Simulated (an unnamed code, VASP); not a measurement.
One calculation of TiSi2, two programs

```xyz
6
Lattice="0.0000 4.1180 4.3467 2.3865 0.0000 4.3467 2.3865 4.1180 0.0000" Properties=species:S:1:pos:R:3 pbc="T T T"
Ti    3.5797    6.1770    6.5201
Ti    2.3865    4.1180    4.3467
Si    1.1932    0.6836    2.1734
Si    1.1932    3.4344    2.1734
Si    2.3865    1.3754    4.3467
Si    2.3865    6.8606    4.3467
```

Change from the starting cell: zz strain of +2 %.

Alike in both runs: task single point; functional PBE; k mesh 8 × 8 × 8; occupations fermi-dirac, width 0.08 eV; no spin polarisation.

```csv
,VASP,unnamed code
version,VASP 6.6.1,unnamed code
potentials or method,"VASP PAW PBE potentials, release 64 (Ti_sv, Si), cutoff 520 eV","all-electron LAPW, scalar-relativistic"
```

```tsv
	VASP	unnamed code	unnamed code less VASP
pressure (GPa)	-1.0	-1.0	0.00
traceless stress, the component that is largest in VASP (GPa)	-4.93	-4.94	-0.005
rms of the force components (eV/Å)	0.107	0.107	-0.0004
```

Atom by atom the forces differ by 0.000 eV/Å (rms over components). The unnamed code ran all-electron here, and VASP with PAW potentials.

How long it took:

- unnamed code: 33 s of wall time on 2 threads of an Intel Xeon Platinum 8488C (Sapphire Rapids), started by `dft run input.yaml --threads 2 --pin off --max-ram 6144MiB --backend cpu --events-out ev --progress --plain --runs-dir out`.

Each time is that of a single run on a shared host, so it is rough. A time includes anything else that the run computed. The unnamed code was a development build.
